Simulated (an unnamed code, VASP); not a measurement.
## CO2 in VASP and in the unnamed code

```xyz
6
Lattice="-1.9548 1.9548 2.9673 1.9548 -1.9548 2.9673 1.9548 1.9548 -2.9673" Properties=species:S:1:pos:R:3 pbc="T T T"
C     0.0000    0.0000    0.0000
C     0.0000    1.9548    1.4837
O     0.6543    0.9774    0.7418
O    -0.9774    1.3005    2.2255
O     1.3005    0.9774    3.7092
O     2.9322    0.6543   -0.7418
```

Alike in both runs: task single point; functional PBE; k mesh 10 × 10 × 10; no spin polarisation.

|  | VASP | unnamed code |
| --- | --- | --- |
| version | VASP 6.6.1 | unnamed code |
| potentials or method | VASP PAW PBE potentials, release 64 (C, O) | plane waves, PAW |
| plane-wave cutoff (eV) | 520 | 420 |
| occupations | gaussian, width 0.01 eV | fixed |
| valence electrons in the cell | 32 | 32 |

VASP gave:

```
gap on the k mesh at the Fermi level (eV)                     : 7.74
pressure (GPa)                                                : 9.2
traceless stress, the component that is largest in VASP (GPa) : -0.46
rms of the force components (eV/Å)                            : 0.161
```

**Question.** Estimate the unnamed code's values.

**Answer.** gap on the k mesh at the Fermi level (eV): 7.81; pressure (GPa): 7.7; traceless stress, the component that is largest in VASP (GPa): -0.29; rms of the force components (eV/Å): 0.123.

Atom by atom the forces differ by 0.038 eV/Å (rms over components).

How long it took:

- unnamed code: 2.4 s of wall time on 2 threads of an Intel Xeon 6975P-C (Granite Rapids), started by `dft run input.yaml --threads 2 --pin off --max-ram 3686MiB --backend cpu --events-out ev --progress --plain --runs-dir out`.

Each run was timed once on a shared host, so it is rough. A time includes anything else that the run computed. The unnamed code was a development build.
